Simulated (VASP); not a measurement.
Wanted: the native input for a VASP 6.6.1 run.

| Quantity | Value |
| --- | --- |
| Task | single point |
| Functional | PBE |
| Potentials or basis | VASP PAW PBE potentials, release 64 (Si, O) |
| Cutoff | 520 eV |
| k mesh | 10 × 10 × 10 |
| Occupations | fermi-dirac, width 0.02 eV |
| Spin | no spin polarisation |
| Dipole correction | no |
| Further INCAR settings | ALGO = Normal; EDIFF = 1e-06; NBANDS = 15 |

The structure of SiO2 lies in POSCAR:

```
SiO2
1.0
    0.0194718544      2.2836409658      2.2836409658
    2.2836409658      0.0194718544      2.2836409658
    2.2836409658      2.2836409658      0.0194718544
Si O
1 2
Direct
    0.0000000000      0.0000000000      0.0000000000
    0.2503658963      0.2503658963      0.2503658963
    0.7496341037      0.7496341037      0.7496341037
```

This cell differs from its parent crystal: strain along [111] +1.3%.

One way to write it, as run:

INCAR

```
PREC = Accurate
ENCUT = 520
EDIFF = 1E-6
ISMEAR = -1
SIGMA = 0.02
LREAL = False
LASPH = True
NELM = 100
ALGO = Normal
ISIF = 2
LWAVE = False
LCHARG = False
GGA = PE
NBANDS = 15
```

KPOINTS

```
Automatic mesh
0
Gamma
  10 10 10
```

Potentials or basis: VASP PAW PBE potentials, release 64 (Si, O).

Run with:

```console
$ cat potpaw_PBE.64/Si/POTCAR potpaw_PBE.64/O/POTCAR > POTCAR
$ mpirun -np 1 vasp_std > vasp.out
```

It gave:

The pressure is 6.5 GPa. The largest force is 0.013 eV/Å. The band gap on the k mesh is 2.05 eV.

Caveat: the cell differs from its parent crystal (strain along [111] +1.3%); the cell stands under pressure; the structure was generated, so it needn't be the stable form of SiO2.

It took 19 s on 1 thread of Intel(R) Xeon(R) Platinum 8488C (Sapphire Rapids), on a shared host, peak memory 0.15 GiB.
